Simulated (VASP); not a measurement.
**ZnSe: single point with PBE+D3(BJ)**

System: ZnSe, a slab with vacuum.

```xyz
16
Lattice="7.9973 0.0000 0.0000 -3.9986 6.9259 0.0000 0.0000 0.0000 23.6631" Properties=species:S:1:pos:R:3 pbc="T T T"
Se    3.9986    0.0000    8.0000
Se    1.9993    3.4629    8.0000
Se    0.0000    0.0000    8.0000
Se   -1.9993    3.4629    8.0000
Se    1.9175    5.7755   11.5998
Se    4.0184    2.4584   11.4008
Se   -1.8943    5.7282   11.5861
Se   -0.0087    2.5078   11.4746
Zn   -1.9993    5.7715    8.8162
Zn    0.0000    2.3086    8.8162
Zn    1.9993    5.7715    8.8162
Zn    3.9986    2.3086    8.8162
Zn    0.0172    4.7468   10.2776
Zn    1.9817    1.1760   11.5514
Zn    4.0048    4.8566   10.8291
Zn    6.0387    1.1883   11.1522
```

* Program: VASP 6.6.1
* Task: single point
* Functional: PBE
* Dispersion: D3(BJ)
* Potentials or basis: VASP PAW PBE potentials, release 64 (Se, Zn)
* Cutoff: 400 eV
* k mesh: 2 × 2 × 1
* Occupations: gaussian, width 0.05 eV
* Spin: no spin polarisation

| Quantity | Value |
| --- | --- |
| Largest force | 0.533 eV/Å |
| Band gap on the k mesh | 0.97 eV |
| Dispersion energy per atom | -0.234 eV |

Forces in eV/Å, atoms in the order of the input:
```
Se   0.015 -0.234  0.237
Se  -0.120  0.156  0.161
Se  -0.022 -0.143  0.362
Se   0.107  0.119  0.226
Se  -0.021 -0.001 -0.043
Se  -0.109 -0.079  0.138
Se   0.012  0.085  0.150
Se   0.129 -0.078  0.167
Zn  -0.258  0.221 -0.359
Zn   0.089 -0.251 -0.181
Zn   0.280  0.142 -0.431
Zn  -0.097 -0.035 -0.027
Zn   0.118  0.052  0.007
Zn  -0.006  0.100 -0.442
Zn  -0.109  0.030  0.023
Zn  -0.009 -0.084  0.012
```

Levels at points of the mesh, in eV from the valence-band top:
| k point | band 69 | band 70 | band 71 | band 72 | band 73 | band 74 | band 75 | band 76 |
| --- | --- | --- | --- | --- | --- | --- | --- | --- |
| (0.00, 0.00, 0.00) | -0.88 | -0.84 | -0.02 | 0.00 | 0.97 | 1.30 | 1.81 | 2.22 |
| (0.50, 0.00, 0.00) | -0.73 | -0.70 | -0.60 | -0.56 | 1.78 | 2.23 | 2.70 | 2.91 |
| (0.00, 0.50, 0.00) | -0.73 | -0.72 | -0.61 | -0.57 | 2.00 | 2.27 | 2.55 | 3.07 |
| (0.50, 0.50, 0.00) | -0.75 | -0.67 | -0.62 | -0.55 | 1.90 | 2.11 | 2.75 | 3.00 |

Run time: 28 min on 1 thread of Oxide Virtual Turin-like Processor, with other jobs on the host, peak memory 0.91 GiB.

Caveat: the k points lie up to 0.45 Å⁻¹ apart.
